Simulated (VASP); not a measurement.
Set up this calculation in VASP 6.6.1, as the native input.

- Task: single point
- Functional: PBEsol
- Potentials or basis: VASP PAW PBE potentials, release 64 (Rh_pv)
- Cutoff: 500 eV
- k mesh: 6 × 6 × 6
- Occupations: fermi-dirac, width 0.3 eV
- Spin: no spin polarisation
- Dipole correction: no
- Further INCAR settings: ALGO = Normal; EDIFF = 1e-06; NBANDS = 14

The structure of Rh lies in POSCAR:

```
Rh
1.0
    4.0427080000      0.0000000000      0.0000000000
    0.0000000000      4.0427080000      0.0000000000
    0.0000000000      0.0000000000      4.0427080000
Rh
1
Direct
    0.5000000000      0.5000000000      0.5000000000
```

This isn't the form of Rh at room conditions, which is fcc.

The input as run:

INCAR

```
SYSTEM = Rh
PREC     = Accurate       ! precision mode
ENCUT    = 500            ! plane-wave cutoff, eV
EDIFF    = 1E-6           ! SCF threshold, eV
ISMEAR   = -1             ! smearing method
SIGMA    = 0.3            ! smearing width, eV
LREAL    = .False.        ! projectors in reciprocal space
LASPH    = .True.         ! aspherical terms in the spheres
NELM     = 120            ! most SCF steps
ALGO     = Normal         ! electronic algorithm
ISIF     = 2              ! what is computed and relaxed
LWAVE    = .False.        ! write WAVECAR
LCHARG   = .False.        ! write CHGCAR
GGA      = PS             ! functional
NBANDS   = 14             ! bands
GGA_COMPAT= .False.
```

KPOINTS

```
regular mesh
0
Gamma
  6 6 6
  0 0 0
```

Potentials or basis: VASP PAW PBE potentials, release 64 (Rh_pv).

Command:

```console
$ cat potpaw_PBE.64/Rh_pv/POTCAR > POTCAR
$ mpirun -np 1 vasp_std > vasp.out
```

Results of the run:

The pressure is -4.3 GPa and the band gap on the k mesh is zero (an odd number of electrons rules out a gap without spin polarisation).

Caveat: the cell stands under tension; so wide a smearing shifts energies and pressures; the PAW data sets were made with another functional, which shifts forces and pressure a little.

It took 7.2 s on 1 thread of Intel Xeon 8481C, with other jobs on the host, peak memory 0.16 GiB.
